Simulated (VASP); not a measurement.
Runs of VASP 6.6.1 on ZrTeSe. The cell holds a slab with vacuum, 3 atoms: a = 3.827 Å, b = 3.827 Å, c = 31.629 Å, α = 90.00°, β = 90.00°, γ = 120.00°. 

```tsv
level	spin	k mesh	smearing	gap on the mesh (eV)	largest force (eV/Å)
r2SCAN	off	6 × 6 × 1	gaussian 0.01 eV	(a)	0.01
PBEsol	off	12 × 12 × 1	gaussian 0.01 eV	0.44	0.20
PBE	off	6 × 6 × 1	gaussian 0.01 eV	(b)	0.19
PBE	non-collinear, zero start, SOC	6 × 6 × 1	fermi-dirac 0.02 eV	-	0.20
```

Alike in all rows: task single point; potentials or basis VASP PAW PBE potentials, release 64 (Zr_sv, Se, Te); cell as given; cutoff (eV) 520.

Estimate the missing entries.

(a) 0.79; (b) 0.52.

Caveats: spin-orbit coupling is left out, which moves the levels of the heavy elements (some runs); the PAW data sets were made with another functional, which shifts forces and pressure a little (some runs).

A k mesh can miss the band edges, and rows without SOC leave out spin-orbit coupling on Se, Te, Zr.

Time and hardware: 4 timed runs behind this (inputs of 3 atoms) took 79 s to 6.9 min of wall time each, on one MPI rank of Intel Xeon 6975P-C (Granite Rapids). The hosts were shared with other jobs.
